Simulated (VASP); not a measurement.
Here is a VASP 6.6.1 calculation.

The input INCAR:

```
SYSTEM = FeSi53
  PREC = Accurate
  ENCUT = 520
  EDIFF = 1E-6
  ISMEAR = 0
  SIGMA = 0.05
  LREAL = Auto
  LASPH = .TRUE.
  NELM = 150
  ALGO = Normal
  ISIF = 2
  LWAVE = .FALSE.
  LCHARG = .FALSE.
  ISPIN = 2
  MAGMOM = 0.5 0 0 0 0 0 0 0 0 0 0 0 0 0 0 0 0 0 0 0 0 0 0 0 0 0 0 0.5 0.5 0 0.5 0 0 0 0 0 0.5 0 0 0 0 0 0 0 0 0 0 0 0 0 0 0 0 0
  LORBIT = 11
  LMAXMIX = 4
  GGA = PE
  NBANDS = 147
```

The input KPOINTS:

```
regular mesh
0
G
  1 1 1
  0 0 0
```

POSCAR

```
FeSi53
1.0
    0.0000000000      8.1406800000      8.1406800000
    8.1406800000      0.0000000000      8.1406800000
    8.1406800000      8.1406800000      0.0000000000
Fe Si
1 53
Direct
    0.2502953424      0.2499541772      0.2499213238
    0.2512574882      0.2508513223      0.5809475719
    0.2512205397      0.2508847356      0.9170060301
    0.2512462499      0.5809933159      0.2508172469
    0.2502654780      0.5832684591      0.5832371191
    0.2512405286      0.5810101670      0.9169460552
    0.2512246743      0.9170300439      0.2508465304
    0.2512327787      0.9169876711      0.5809598053
    0.2504806114      0.9165577911      0.9165013978
    0.5813559595      0.2508844632      0.2508555776
    0.5836362270      0.2499267690      0.5832588432
    0.5813192913      0.2508957948      0.9170067559
    0.5836340482      0.5832810567      0.2498918128
    0.5836441489      0.5832772444      0.5832169325
    0.5836390843      0.5832694317      0.9165587200
    0.5813184083      0.9170512216      0.2508339122
    0.5836454802      0.9165956566      0.5832194238
    0.5836301639      0.9166130791      0.9165746405
    0.9173643723      0.2508808642      0.2508423189
    0.9174051146      0.2508611422      0.5809359132
    0.9169098683      0.2501012985      0.9164922158
    0.9174106350      0.5809824250      0.2508120735
    0.9169751012      0.5832574264      0.5832086090
    0.9169560452      0.5832676061      0.9165682105
    0.9169118994      0.9165526569      0.2500427179
    0.9169537800      0.9166039983      0.5832294362
    0.9168967041      0.9165584291      0.9165147570
    0.1705042126      0.1701820431      0.1701572984
    0.1705582643      0.1701182151      0.4892398193
    0.1670966480      0.1667405668      0.8331045189
    0.1705610822      0.4892813557      0.1700933543
    0.1666876393      0.5001979150      0.5001653199
    0.1666688950      0.5002285206      0.8329512136
    0.1670959552      0.8331663020      0.1666822964
    0.1666632494      0.8329810410      0.5001863528
    0.1670838277      0.8331529742      0.8331151312
    0.4896161908      0.1701928013      0.1701573892
    0.5006017394      0.1663123217      0.5001980556
    0.5005658365      0.1663320838      0.8329772667
    0.5005922799      0.5002259900      0.1662763106
    0.5002806892      0.4999405416      0.4999041700
    0.5005832913      0.5002403252      0.8329214545
    0.5005654911      0.8330020691      0.1662900999
    0.5005792761      0.8329829425      0.5001771955
    0.5005772606      0.8331855010      0.8331344947
    0.8335089478      0.1667363563      0.1666769108
    0.8333466180      0.1663198636      0.5001876386
    0.8334777849      0.1667484393      0.8330873575
    0.8333497238      0.5002248084      0.1662832021
    0.8333579296      0.5002089344      0.5001562528
    0.8335486423      0.5001959675      0.8331263829
    0.8334823502      0.8331352392      0.1667011303
    0.8335548943      0.8331780115      0.5001371947
    0.8335444825      0.8331821260      0.8331451743
```

Potentials or basis: VASP PAW PBE potentials, release 64 (Fe, Si).

Launch:

```bash
$ cat potpaw_PBE.64/Fe/POTCAR potpaw_PBE.64/Si/POTCAR > POTCAR
$ mpirun -np 1 vasp_gam > vasp.out
```

Q: What does it give for the largest force?

A: 0.026 eV/Å.

Q: Predict the net moment.

A: 0.00 μB per cell.

Q: Estimate the band gap on the k mesh.

A: 0.99 eV.

Forces in eV/Å, atoms in the order of the input:
```
Fe  -0.002  0.001  0.001
Si  -0.004 -0.004  0.000
Si   0.003  0.005 -0.001
Si  -0.004  0.000 -0.002
Si   0.000 -0.001 -0.001
Si   0.001  0.005 -0.004
Si   0.004 -0.001  0.005
Si   0.000 -0.003  0.005
Si   0.001 -0.002 -0.002
Si  -0.003 -0.003 -0.003
Si   0.001 -0.001 -0.001
Si   0.002  0.003 -0.003
Si   0.001 -0.001  0.000
Si   0.000 -0.001 -0.001
Si   0.001 -0.001  0.000
Si   0.002 -0.002  0.003
Si   0.001  0.000 -0.001
Si   0.000 -0.001 -0.001
Si  -0.002  0.005  0.005
Si  -0.005  0.001  0.005
Si   0.000  0.000 -0.002
Si  -0.004  0.004  0.002
Si   0.002 -0.001 -0.001
Si   0.000 -0.002 -0.001
Si   0.000 -0.001  0.000
Si   0.001 -0.001 -0.002
Si   0.001  0.000  0.000
Si  -0.015 -0.015 -0.015
Si   0.017  0.014 -0.015
Si   0.000  0.000 -0.003
Si   0.015 -0.016  0.014
Si   0.000  0.000  0.000
Si   0.000  0.001  0.000
Si  -0.001 -0.002 -0.001
Si   0.000  0.001  0.001
Si   0.003 -0.001  0.000
Si  -0.016  0.014  0.015
Si   0.000  0.000  0.000
Si   0.000  0.000  0.000
Si   0.000  0.000  0.001
Si   0.000  0.000  0.000
Si   0.000  0.001  0.000
Si  -0.001  0.001  0.000
Si   0.000  0.001  0.000
Si   0.001 -0.001 -0.001
Si  -0.002  0.000  0.000
Si   0.000  0.000  0.001
Si   0.001  0.004  0.000
Si   0.000  0.000 -0.001
Si   0.000  0.001  0.000
Si   0.000  0.001 -0.001
Si   0.001  0.000  0.004
Si   0.000  0.000  0.000
Si   0.001  0.000  0.000
```

Caveat: the k points lie up to 0.67 Å⁻¹ apart.

The PBE single point behind this (54 atoms in its input) took 12 min of wall time on one MPI rank of Intel Xeon 6975P-C (Granite Rapids). The host was shared with other jobs, which can slow a run.
